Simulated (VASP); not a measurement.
# LiMg12 in VASP: further runs, part 2 of 2

VASP 6.6.1. The steps go on from the part before.

### Step 4. Single point, PBE

Input file INCAR:

```
SYSTEM = LiMg12
ALGO = Normal
EDIFF = 1E-7
ENCUT = 520
GGA = PE
ISIF = 2
ISMEAR = 0
LASPH = .TRUE.
LCHARG = .FALSE.
LREAL = .FALSE.
LWAVE = .FALSE.
NBANDS = 26
NELM = 80
PREC = Accurate
SIGMA = 0.15
```

Input file KPOINTS:

```
k-points
0
G
  3 3 1
  0 0 0
```

Input file POSCAR:

```
LiMg12
1.0
    6.4200000000      0.0000000000      0.0000000000
    3.2100000000      5.5598830000      0.0000000000
    0.0000000000      0.0000000000     18.2130400000
Mg Li
12 1
Direct
    0.0000000000      0.0000000000      0.0549057159
    0.5000000000      0.0000000000      0.0549057159
   -0.0000000450      0.5000000899      0.0549057159
    0.4999999550      0.5000000899      0.0549057159
   -0.1709388628      0.3354543612      0.1932217796
    0.3295239046      0.3320839665      0.1954990490
   -0.1719560642      0.8361791066      0.1965289705
    0.3291312912      0.8383106263      0.1956554754
   -0.0060507732      0.0029320761      0.3354005701
    0.4953157693      0.0016806109      0.3433493804
   -0.0050721507      0.5032692235      0.3345004458
    0.4860002475      0.5065773866      0.3306595714
    0.7888978052      0.3624218351      0.4584935299
```

Potentials or basis: VASP PAW PBE potentials, release 64 (Mg, Li_sv).

Command:

```sh
cat potpaw_PBE.64/Mg/POTCAR potpaw_PBE.64/Li_sv/POTCAR > POTCAR
mpirun -np 1 vasp_std > vasp.out
```

OUTCAR:

```text
SYSTEM = LiMg12
   EDIFF = 1E-7
   ENCUT = 520
   GGA = PE
   ISIF = 2
   ISMEAR = 0
   LASPH = .TRUE.
   LREAL = .FALSE.
   NELM = 80
   PREC = Accurate

 ion  position               nearest neighbor table
   1  0.000  0.000  0.055-   5 3.13   8 3.15   7 3.18   4 3.21   3 3.21   2 3.21   2 3.21   3 3.21
                             4 3.21
   2  0.500  0.000  0.055-   6 3.16   7 3.16   8 3.16   3 3.21   4 3.21   1 3.21   1 3.21   4 3.21
                             3 3.21
[... 368 lines left out ...]
  energy-cutoff  :      520.00
  volume of cell :      650.10
      direct lattice vectors                 reciprocal lattice vectors
     6.420000000  0.000000000  0.000000000     0.155763240 -0.089929950  0.000000000
     3.210000000  5.559883000  0.000000000     0.000000000  0.179859900  0.000000000
     0.000000000  0.000000000 18.213040000     0.000000000  0.000000000  0.054905716

 POSITION                                       TOTAL-FORCE (eV/Angst)
 -----------------------------------------------------------------------------------
      0.00000      0.00000      1.00000        -0.015079     -0.026859      0.006919
      3.21000      0.00000      1.00000         0.000483     -0.002532      0.009381
      8.02500      2.77994      1.00000         0.015257      0.027573      0.006278
      4.81500      2.77994      1.00000        -0.038818      0.023499      0.002879
      6.39938      1.86509      3.51916         0.001544     -0.000731     -0.000836
      3.18153      1.84635      3.56063         0.002426     -0.000103      0.000572
      8.00018      4.64906      3.57939         0.001162     -0.000456     -0.001460
      4.80400      4.66091      3.56348         0.001382     -0.001724      0.000654
      6.39057      0.01630      6.10866         0.002442     -0.002404     -0.008955
      3.18532      0.00934      6.25344         0.001959     -0.000751     -0.005711
      8.00293      2.79812      6.09227         0.003505     -0.000389     -0.008927
      4.74623      2.81651      6.02232         0.004385     -0.002083     -0.001265
      6.22810      2.01502      8.35056         0.019353     -0.013041      0.000473
 -----------------------------------------------------------------------------------
    total drift:                                0.000371      0.000045      0.000738

  FREE ENERGIE OF THE ION-ELECTRON SYSTEM (eV)
  ---------------------------------------------------
  free  energy   TOTEN  =       -17.0146187993 eV

  energy  without entropy=      -16.8856786039  energy(sigma->0) =      -16.95014870
```

stdout:

```text
POSCAR found type information on POSCAR MgLi
 POSCAR found :  2 types and      13 ions
 scaLAPACK will be used
 LDA part: xc-table for (Slater+PW92), standard interpolation
 POSCAR, INCAR and KPOINTS ok, starting setup
 FFT: planning ... GRIDC
 FFT: planning ... GRID_SOFT
 FFT: planning ... GRID
 WAVECAR not read
 entering main loop
```

Wall time 7.5 min (1 thread of Intel Xeon 8259CL, shared host); peak memory 0.68 GiB.

Results:

- Free energy: -17.0146 eV
- Largest force: 0.045 eV/Å
- Band gap on the k mesh: zero (an odd number of electrons rules out a gap without spin polarisation)

Forces on the atoms (eV/Å):
```
Mg  -0.015 -0.027  0.007
Mg   0.000 -0.003  0.009
Mg   0.015  0.028  0.006
Mg  -0.039  0.023  0.003
Mg   0.002 -0.001 -0.001
Mg   0.002  0.000  0.001
Mg   0.001  0.000 -0.001
Mg   0.001 -0.002  0.001
Mg   0.002 -0.002 -0.009
Mg   0.002 -0.001 -0.006
Mg   0.004  0.000 -0.009
Mg   0.004 -0.002 -0.001
Li   0.019 -0.013  0.000
```

Levels at points of the mesh, in eV from the Fermi level:
| k point | band 11 | band 12 | band 13 | band 14 | band 15 | band 16 |
| --- | --- | --- | --- | --- | --- | --- |
| (0.00, 0.00, 0.00) | -1.26 | -0.86 | -0.80 | -0.78 | -0.30 | -0.28 |

Caveat: the k points lie up to 0.38 Å⁻¹ apart, too coarse for converged energies and pressures of a metal; the cutoff is under 1.25 times the usual one of these potentials, so pressure, stress and relaxed cells hold a basis-set (Pulay) error; there is no dipole correction, which matters where the two faces differ.

### Step 5. Single point, PBE

Input file INCAR:

```
SYSTEM = LiMg12
PREC = Accurate
ENCUT = 520
EDIFF = 1E-6
ISMEAR = 0
SIGMA = 0.15
LREAL = .False.
LASPH = .True.
NELM = 80
ALGO = Normal
ISIF = 2
LWAVE = .False.
LCHARG = .False.
GGA = PE
NBANDS = 26
```

Input file KPOINTS:

```
regular mesh
0
Gamma
  3 3 1
  0 0 0
```

Input file POSCAR:

```
LiMg12
1.0
    6.4200000000      0.0000000000      0.0000000000
    3.2100000000      5.5598830000      0.0000000000
    0.0000000000      0.0000000000     18.2130400000
Mg Li
12 1
Direct
    0.0000000000      0.0000000000      0.0549057159
    0.5000000000      0.0000000000      0.0549057159
   -0.0000000450      0.5000000899      0.0549057159
    0.4999999550      0.5000000899      0.0549057159
   -0.1699257071      0.3342081119      0.1933980269
    0.3322490919      0.3282096044      0.1946787027
   -0.1702888536      0.8363767727      0.1967275095
    0.3283184175      0.8369809221      0.1962378603
   -0.0084853611      0.0075373888      0.3412823450
    0.4995275432     -0.0084124072      0.3428203639
    0.0026200887      0.4992112244      0.3311957806
    0.4869129732      0.4998220286      0.3296187237
    0.7529218435      0.4675067803      0.4579392018
```

Command:

```sh
cat potpaw_PBE.64/Mg/POTCAR potpaw_PBE.64/Li_sv/POTCAR > POTCAR
mpirun -np 1 vasp_std > vasp.out
```

Wall time 6.8 min (1 thread of Intel Xeon 8259CL, shared host); peak memory 0.64 GiB.

It converged, with:

| Property | Result |
| --- | --- |
| Free energy | -17.0077 eV |
| Largest force | 0.040 eV/Å |
| Band gap on the k mesh | zero (an odd number of electrons rules out a gap without spin polarisation) |

Forces on the atoms (eV/Å):
```
Mg  -0.010 -0.026  0.009
Mg  -0.003 -0.025  0.010
Mg   0.011  0.030  0.004
Mg  -0.031  0.026  0.002
Mg   0.002  0.000 -0.001
Mg   0.003  0.000  0.000
Mg   0.002  0.000 -0.001
Mg   0.001  0.000  0.001
Mg   0.003  0.000 -0.006
Mg   0.003  0.000 -0.005
Mg   0.004  0.000 -0.008
Mg   0.004  0.000 -0.004
Li   0.012 -0.005  0.000
```

Levels at points of the mesh, in eV from the Fermi level:
```
           k point  band 9  band 10  band 11  band 12  band 13  band 14  band 15  band 16  band 17  band 18
(0.00, 0.00, 0.00)   -1.73    -1.70    -1.26    -0.85    -0.82    -0.77    -0.30    -0.25    -0.19     0.66
```

Caveat: the k points lie up to 0.38 Å⁻¹ apart, too coarse for converged energies and pressures of a metal; the cutoff is under 1.25 times the usual one of these potentials, so pressure, stress and relaxed cells hold a basis-set (Pulay) error; there is no dipole correction, which matters where the two faces differ.

### Step 6. Single point, PBE

Input file INCAR:

```
PREC = Accurate
ENCUT = 520
EDIFF = 1E-7
ISMEAR = 0
SIGMA = 0.15
LREAL = False
LASPH = True
NELM = 80
ALGO = Normal
ISIF = 2
LWAVE = False
LCHARG = False
GGA = PE
NBANDS = 26
```

Input file KPOINTS:

```
Automatic mesh
0
Gamma
  3 3 1
```

Input file POSCAR:

```
LiMg12
1.0
    6.4200000000      0.0000000000      0.0000000000
    3.2100000000      5.5598830000      0.0000000000
    0.0000000000      0.0000000000     18.2130400000
Mg Li
12 1
Direct
    0.0000000000      0.0000000000      0.0549057159
    0.5000000000      0.0000000000      0.0549057159
   -0.0000000450      0.5000000899      0.0549057159
    0.4999999550      0.5000000899      0.0549057159
   -0.1680384672      0.3319884609      0.1940033624
    0.3334828169      0.3272480734      0.1947344320
   -0.1681063805      0.8339411099      0.1964175118
    0.3301282847      0.8340979477      0.1959805173
   -0.0048873583      0.0031712898      0.3434748400
    0.5006861348     -0.0084953227      0.3394668875
    0.0054876648      0.4945994367      0.3315073705
    0.4918344935      0.4942328822      0.3301742049
    0.7044621649      0.5693211530      0.4576472132
```

Potentials or basis: VASP PAW PBE potentials, release 64 (Mg, Li_sv).

Command:

```sh
cat potpaw_PBE.64/Mg/POTCAR potpaw_PBE.64/Li_sv/POTCAR > POTCAR
mpirun -np 1 vasp_std > vasp.out
```

OUTCAR:

```text
PREC = Accurate
   ENCUT = 520
   EDIFF = 1E-7
   ISMEAR = 0
   LREAL = False
   LASPH = True
   NELM = 80
   ISIF = 2
   GGA = PE

 ion  position               nearest neighbor table
   1  0.000  0.000  0.055-   5 3.13   8 3.16   7 3.18   4 3.21   3 3.21   2 3.21   2 3.21   3 3.21
                             4 3.21
   2  0.500  0.000  0.055-   6 3.13   7 3.17   8 3.18   3 3.21   4 3.21   1 3.21   1 3.21   4 3.21
                             3 3.21
   3  1.000  0.500  0.055-   5 3.15   6 3.15   7 3.18   2 3.21   1 3.21   4 3.21   4 3.21   1 3.21
                             2 3.21
   4  0.500  0.500  0.055-   5 3.13   6 3.17   8 3.17   1 3.21   2 3.21   3 3.21   3 3.21   2 3.21
                             1 3.21
   5  0.832  0.332  0.194-  12 3.12  11 3.13   4 3.13   1 3.13   3 3.15   8 3.20   7 3.20   6 3.20
                             6 3.22   7 3.22   8 3.22   9 3.28
   6  0.333  0.327  0.195-  12 3.06  11 3.09   2 3.13   3 3.15   4 3.17   8 3.18   7 3.18   5 3.20
                             5 3.22  10 3.23   7 3.24   8 3.24
   7  0.832  0.834  0.196-  11 3.10   2 3.17   3 3.18   1 3.18   6 3.18  10 3.19   5 3.20   8 3.20
                             8 3.22   5 3.22   6 3.24   9 3.25
   8  0.330  0.834  0.196-  12 3.09   1 3.16   4 3.17   2 3.18   6 3.18  10 3.19   5 3.20   7 3.20
                             7 3.22   5 3.22   6 3.24   9 3.27
   9  0.995  0.003  0.343-  11 3.20  12 3.20  10 3.21  10 3.21  12 3.24  11 3.24   7 3.25   8 3.27
                             5 3.28
  10  0.501  0.992  0.339-   8 3.19   7 3.19  12 3.20  11 3.21   9 3.21   9 3.21  11 3.22  12 3.23
                             6 3.23
  11  0.005  0.495  0.332-  13 2.88   6 3.09   7 3.10  12 3.12   5 3.13   9 3.20  10 3.21  10 3.22
                             9 3.24  12 3.30
  12  0.492  0.494  0.330-  13 2.85   6 3.06   8 3.09   5 3.12  11 3.12   9 3.20  10 3.20  10 3.23
                             9 3.24  11 3.30
  13  0.704  0.569  0.458-  12 2.85  11 2.88

  LATTYP: Found a hexagonal cell.
 ALAT       =     6.4199999201
 C/A-ratio  =     2.8369221537

  Lattice vectors:

 A1 = (  -3.2100000000,  -5.5598830000,   0.0000000000)
 A2 = (   6.4200000000,   0.0000000000,   0.0000000000)
 A3 = (   0.0000000000,   0.0000000000,  18.2130400000)

Analysis of symmetry for initial positions (statically):
=====================================================================
 Subroutine PRICEL returns:
 Original cell was already a primitive cell.

 Routine SETGRP: Setting up the symmetry group for a
 hexagonal supercell.

 Subroutine GETGRP returns: Found  1 space group operations
 (whereof  1 operations were pure point group operations)
 out of a pool of 24 trial point group operations.

The static configuration has the point symmetry C_1 .

Analysis of symmetry for dynamics (positions and initial velocities):
=====================================================================
 Subroutine PRICEL returns:
 Original cell was already a primitive cell.

 Routine SETGRP: Setting up the symmetry group for a
 hexagonal supercell.

 Subroutine GETGRP returns: Found  1 space group operations
 (whereof  1 operations were pure point group operations)
 out of a pool of 24 trial point group operations.

The dynamic configuration has the point symmetry C_1 .

[... 84 lines left out ...]
   total plane-waves  NPLWV = 322560
   dimension x,y,z NGX =    48 NGY =   48 NGZ =  140
   dimension x,y,z NGXF=    96 NGYF=   96 NGZF=  280
   ions per type =              12   1
   NGX,Y,Z   is equivalent  to a cutoff of  12.43, 12.43, 12.78 a.u.
   NGXF,Y,Z  is equivalent  to a cutoff of  24.86, 24.86, 25.56 a.u.
 SYSTEM =  unknown system
   PREC   = accura    normal or accurate (medium, high low for compatibility)
   ISTART =      0    job   : 0-new  1-cont  2-samecut
   ICHARG =      2    charge: 1-file 2-atom 10-const
   ISPIN  =      1    spin polarized calculation?
   LNONCOLLINEAR =      F non collinear calculations
   LSORBIT =      F    spin-orbit coupling
   LASPH  =      T    aspherical Exc in radial PAW
   ENCUT  =  520.0 eV  38.22 Ry    6.18 a.u.  11.94 11.94 33.86*2*pi/ulx,y,z
   NELM   =     80;   NELMIN=  2; NELMDL= -5     # of ELM steps
   EDIFF  = 0.1E-06   stopping-criterion for ELM
   LREAL  =      F    real-space projection
   EDIFFG = 0.1E-05   stopping-criterion for IOM
   NSW    =      0    number of steps for IOM
   IBRION =     -1    ionic relax: 0-MD 1-quasi-New 2-CG
   NFREE  =      0    steps in history (QN), initial steepest desc. (CG)
   ISIF   =      2    stress and relaxation
   ISYM   =      2    0-nonsym 1-usesym 2-fastsym
   POTIM  = 0.5000    time-step for ionic-motion
   TEBEG  =    0.0;   TEEND  =   0.0 temperature during run
   PSTRESS=    0.0 pullay stress
   NELECT =      27.0000    total number of electrons
   NUPDOWN=      -1.0000    fix difference up-down
   EMIN   =  10.00;   EMAX   =-10.00  energy-range for DOS
   EFERMI =   0.00;   METHOD = LEGACY
   ISMEAR =     0;   SIGMA  =   0.15  broadening in eV -4-tet -1-fermi 0-gaus
   EFERMI_NEDOS =   21; number of points for ismear=-14 and -15
   IALGO  =     38    algorithm
   IMIX   =      4    mixing-type and parameters
     AMIX     =   0.40;   BMIX     =  1.00
     AMIX_MAG =   1.60;   BMIX_MAG =  1.00
  volume/ion in A,a.u.               =      50.01       337.47
  Fermi-wavevector in a.u.,A,eV,Ry     =   0.566937  1.071356  4.373156  0.321418
  Thomas-Fermi vector in A             =   1.605541
   LORBIT       =      0    0 simple, 1 ext, 2 COOP (PROOUT), +10 PAW based schemes
   GGA     = PE    functional components
   LHFCALC =     F    Hartree Fock is set to
   AEXX    =    0.0000 exact exchange contribution
   IVDW    =     0    specifies the selected vdW correction
   LEPSILON=     F    determine dielectric tensor
   LRPA    =     F    only Hartree local field effects (RPA)
 non-spin polarized calculation
 Gauss-broadening in eV      SIGMA  =   0.15
  energy-cutoff  :      520.00
  volume of cell :      650.10
 maximum number of plane-waves:     17556
   NGX = 23   NGY = 23   NGZ = 67

 number of electron      26.9999993 magnetization

 Free energy of the ion-electron system (eV)
  ---------------------------------------------------
  ext. energy  EPLUGINS =         0.00000000
  ---------------------------------------------------
  free energy    TOTEN  =       -17.01376715 eV

  energy without entropy =      -16.88859499  energy(sigma->0) =      -16.95118107

 E-fermi :  -0.3440     XC(G=0):  -4.7826

 val. band max:       -0.3753021030   @ k =   0.0000   0.3333   0.0000
 cond. band min:      -0.3321979912   @ k =   0.3333   0.3333   0.0000
 fundamental gap:      0.0431041118
 Fermi energy:        -0.3439775661

 k-point     1 :       0.0000    0.0000    0.0000
  band No.  band energies     occupation
      1     -48.7852      2.00000
      2      -6.8548      2.00000
      3      -5.5969      2.00000
      4      -3.6357      2.00000
      5      -2.1942      2.00000
      6      -2.1639      2.00000
[... 129 lines left out ...]
     24       2.7412      0.00000
     25       2.8891      0.00000
 [bands above 25 left out]

------------------------ aborting loop because EDIFF is reached ----------------------------------------

  FORCE on cell =-STRESS in cart. coord.  units (eV):
  Direction    XX          YY          ZZ          XY          YZ          ZX
  --------------------------------------------------------------------------------------
  -------------------------------------------------------------------------------------
  Total       -2.2971330     -2.7764432     -0.1864861     -0.0082425      0.1298501      0.1316531
  in kB       -5.6612666     -6.8425229     -0.4595935     -0.0203136      0.3200147      0.3244581
  external PRESSURE =      -4.3211277 kB  Pullay stress =       0.0000000 kB

 VOLUME and BASIS-vectors are now :
 -----------------------------------------------------------------------------
  energy-cutoff  :      520.00
  volume of cell :      650.10
      direct lattice vectors                 reciprocal lattice vectors
     6.420000000  0.000000000  0.000000000     0.155763240 -0.089929950  0.000000000
     3.210000000  5.559883000  0.000000000     0.000000000  0.179859900  0.000000000
     0.000000000  0.000000000 18.213040000     0.000000000  0.000000000  0.054905716

 POSITION                                       TOTAL-FORCE (eV/Angst)
 -----------------------------------------------------------------------------------
      0.00000      0.00000      1.00000        -0.008194     -0.021429      0.002944
      3.21000      0.00000      1.00000        -0.001457     -0.026045      0.010700
      8.02500      2.77994      1.00000         0.005396      0.018829      0.005778
      4.81500      2.77994      1.00000        -0.019842      0.013719      0.004542
      6.40688      1.84582      3.53339         0.001144     -0.000858     -0.000185
      3.19143      1.81946      3.54671         0.001895     -0.000419      0.000916
      8.01771      4.63661      3.57736         0.001417     -0.000440     -0.001144
      4.79688      4.63749      3.56940         0.000718     -0.000650      0.000024
      6.39880      0.01763      6.25572         0.001924     -0.000814     -0.004005
      6.39713      5.51265      6.18272         0.002110     -0.000336     -0.008146
      1.62289      2.74991      6.03776         0.002850     -0.001542     -0.007675
      4.74407      2.74788      6.01348         0.002598     -0.001424     -0.003772
      6.35017      3.16536      8.33515         0.009441      0.021408      0.000022
 -----------------------------------------------------------------------------------
    total drift:                               -0.000129      0.000175      0.000224

  FREE ENERGIE OF THE ION-ELECTRON SYSTEM (eV)
  ---------------------------------------------------
  free  energy   TOTEN  =       -17.0137671495 eV

  energy  without entropy=      -16.8885949944  energy(sigma->0) =      -16.95118107
```

Wall time 6.6 min (1 thread of Intel Xeon 8259CL, shared host); peak memory 0.68 GiB.

What came out:

* Free energy: -17.0138 eV
* Largest force: 0.028 eV/Å
* Band gap on the k mesh: zero (an odd number of electrons rules out a gap without spin polarisation)

Forces in eV/Å, atoms in the order of the input:
```
Mg  -0.008 -0.021  0.003
Mg  -0.001 -0.026  0.011
Mg   0.005  0.019  0.006
Mg  -0.020  0.014  0.005
Mg   0.001 -0.001  0.000
Mg   0.002  0.000  0.001
Mg   0.001  0.000 -0.001
Mg   0.001 -0.001  0.000
Mg   0.002 -0.001 -0.004
Mg   0.002  0.000 -0.008
Mg   0.003 -0.002 -0.008
Mg   0.003 -0.001 -0.004
Li   0.009  0.021  0.000
```

Caveat: the k points lie up to 0.38 Å⁻¹ apart, too coarse for converged energies and pressures of a metal; the cutoff is under 1.25 times the usual one of these potentials, so pressure, stress and relaxed cells hold a basis-set (Pulay) error; there is no dipole correction, which matters where the two faces differ.

### Step 7. The runs side by side

```csv
cell,gap on the mesh (eV),largest force (eV/Å)
"as given, atomic positions A",none,0.03
"as given, atomic positions B",none,0.04
"as given, atomic positions C",none,0.05
"as given, atomic positions D",none,0.04
"as given, atomic positions E",none,0.03
```

Alike in all rows: task single point; level PBE; potentials or basis VASP PAW PBE potentials, release 64 (Mg, Li_sv); no spin polarisation; k mesh 3 × 3 × 1; cutoff (eV) 520; smearing gaussian 0.15 eV.

Caveats: all runs use coarse meshes; the cutoff is under 1.25 times the usual one of these potentials, so pressure, stress and relaxed cells hold a basis-set (Pulay) error; there is no dipole correction, which matters where the two faces differ.

Total energies depend on the potentials used, so only differences within one code and one set of settings carry meaning.

The gap in the log of VASP goes by the Fermi energy; the results here count the filled bands.